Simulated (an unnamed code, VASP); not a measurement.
**BiB2P in VASP and in the unnamed code**

```
P B Bi
1.0
     3.50085    0.00000    0.00000
     0.00000    3.50085    0.00000
     0.00000    0.00000    5.08496
P B Bi
1 2 1
Direct
  0.00000 0.00000 0.00000
  0.00000 0.50000 0.79535
  0.50000 0.00000 0.20465
  0.50000 0.50000 0.50000
```

Alike in both runs: task single point; functional r2SCAN; k mesh 6 × 6 × 4; occupations fermi-dirac, width 0.02 eV; no spin polarisation.

|  | VASP | unnamed code |
| --- | --- | --- |
| version | VASP 6.6.1 | unnamed code |
| potentials or method | VASP PAW PBE potentials, release 64 (P, B, Bi_d) | plane waves, PAW |
| plane-wave cutoff (eV) | 520 | 500 |
| valence electrons in the cell | 26 | 26 |

|  | VASP | unnamed code | unnamed code less VASP |
| --- | --- | --- | --- |
| pressure (GPa) | -0.2 | 0.0 | +0.20 |
| rms of the force components (eV/Å) | 0.005 | 0.000 | -0.0045 |

VASP's potentials were made for PBE, not for r2SCAN.

Neither program's run includes spin-orbit coupling.

How long it took:

- unnamed code: 4 s of wall time on 2 threads of an Intel Xeon Platinum 8375C (Ice Lake), started by `dft run input.yaml --threads 2 --pin off --max-ram 2764MiB --backend cpu --events-out ev --progress --plain --runs-dir out`.

Each time is that of a single run on a host shared with other jobs, which can slow it. A run may also have computed things that aren't shown. The unnamed code was a development build.
